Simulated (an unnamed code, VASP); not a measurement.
# Two plane-wave programs on SnO

```
Sn O
1.0
     3.82065    0.00001    0.00000
    -0.00001    3.82065    0.00000
     0.00000    0.00000   22.22801
Sn O
4 4
Direct
  0.99985 0.99985 0.20245
  0.49985 0.49985 0.30880
  0.74985 0.87485 0.49325
  0.24985 0.37485 0.59960
  0.99985 0.49985 0.25562
  0.49985 0.99985 0.25562
  0.74985 0.37485 0.54643
  0.24985 0.87485 0.54643
```

Alike in both runs: task single point; functional PBE; dispersion D3(BJ); k mesh 7 × 7 × 1; occupations gaussian, width 0.05 eV; no spin polarisation.

|  | VASP | unnamed code |
| --- | --- | --- |
| version | VASP 6.6.1 | unnamed code |
| potentials or method | VASP PAW PBE potentials, release 64 (Sn_d, O_h) | scalar-relativistic, plane waves, PAW |
| plane-wave cutoff (eV) | 1000 | 420 |
| valence electrons in the cell | 80 | 80 |

```csv
,VASP,unnamed code,unnamed code less VASP
gap on the k mesh at the Fermi level (eV),2.53,2.57,+0.039
least direct gap on the mesh (eV),2.56,2.59,+0.038
rms of the force components (eV/Å),0.043,0.020,-0.0231
```

How long it took:

- unnamed code: 21 s of wall time on 1 thread of an Intel Xeon 6975P-C (Granite Rapids), started by `dft run input.yaml --threads 1 --pin off --max-ram 3072MiB --backend cpu --events-out ev --progress --plain --runs-dir out`.

Each run was timed once on a shared host, so it is rough. A time includes anything else that the run computed. The unnamed code was a development build. These times show the scale of the cost.
